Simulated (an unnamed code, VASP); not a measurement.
# La3ScAs4: VASP beside the unnamed code

```
Sc As La
1.0
     5.93568    0.00000    0.00000
     0.00000    5.93568    0.00000
     0.00000    0.00000    5.93568
Sc As La
1 4 3
Cartesian
  0.0000 0.0000 0.0000
  2.9678 2.9678 2.9678
  0.0000 0.0000 2.9678
  0.0000 2.9678 0.0000
  2.9678 0.0000 0.0000
  2.9678 2.9678 0.0000
  2.9678 0.0000 2.9678
  0.0000 2.9678 2.9678
```

Alike in both runs: task single point; functional PBE; k mesh 4 × 4 × 4; occupations fermi-dirac, width 0.02 eV; no spin polarisation.

|  | VASP | unnamed code |
| --- | --- | --- |
| version | VASP 6.6.1 | unnamed code |
| potentials or method | VASP PAW PBE potentials, release 64 (Sc_sv, As, La) | plane waves, PAW |
| plane-wave cutoff (eV) | 520 | 420 |
| valence electrons in the cell | 64 | 104 |

```tsv
	VASP	unnamed code	unnamed code less VASP
pressure (GPa)	4.4	4.4	+0.01
```

With one functional, cell and mesh, what is left measures potentials, basis and numerics. VASP's potentials hold 64 valence electrons a cell and the unnamed code's 104, so a difference there can come from the potentials and not from the codes.

Neither program's run includes spin-orbit coupling.

Run times:

- unnamed code: 5.2 s of wall time on 2 threads of an Arm Neoverse V1, started by `dft run input.yaml --threads 2 --pin off --max-ram 3686MiB --backend cpu --events-out ev --progress --plain --runs-dir out`.

Each run was timed once on a host shared with other jobs, which can slow it. A time includes anything else that the run computed. The unnamed code was a development build.
